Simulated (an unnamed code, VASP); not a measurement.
**CuF3: VASP beside the unnamed code**

```xyz
8
Lattice="3.7898 0.0000 3.7898 0.0000 3.7898 3.7898 0.0000 0.0000 7.5795" Properties=species:S:1:pos:R:3 pbc="T T T"
Cu    0.0000    0.0000    0.0000
Cu    0.0000    0.0000    3.7898
F     1.8949    0.0000    7.5795
F     0.0000    0.0000    1.8949
F     0.0000    1.8949    7.5795
F     1.8949    0.0000    3.7898
F     0.0000    0.0000    5.6847
F     0.0500    1.8949    3.7898
```

Alike in both runs: task single point; functional PBE; k mesh 10 × 10 × 5; occupations gaussian, width 0.05 eV; collinear spin.

```csv
,VASP,unnamed code
version,VASP 6.6.1,unnamed code
potentials or method,"VASP PAW PBE potentials, release 64 (Cu, F)","scalar-relativistic, plane waves, PAW"
plane-wave cutoff (eV),520,420
valence electrons in the cell,64,80
```

|  | VASP | unnamed code | unnamed code less VASP |
| --- | --- | --- | --- |
| gap on the k mesh at the Fermi level (eV) | 0.25 | 0.33 | +0.074 |
| least direct gap on the mesh (eV) | 0.44 | 0.55 | +0.114 |
| pressure (GPa) | 0.4 | 0.0 | -0.39 |
| rms of the force components (eV/Å) | 0.023 | 0.024 | +0.0011 |
| net moment per atom (μB) | 0.00 | 0.00 | 0.000 |
| size of the moment on the site where the two differ most (μB) | 0.64 | 0.71 | +0.062 |

Site moments also hang on the region over which each program counts them. VASP's potentials hold 64 valence electrons a cell and the unnamed code's 80, so a difference there can come from the potentials and not from the codes.

How long it took:

- unnamed code: 88 s of wall time on 2 threads of an Arm Neoverse V2, started by `dft run input.yaml --threads 2 --pin off --max-ram 2662MiB --backend cpu --events-out ev --progress --plain --runs-dir out`.

Each run was timed once on a shared host, so it is rough. A time includes anything else that the run computed. The unnamed code was a development build. These times show the scale of the cost.
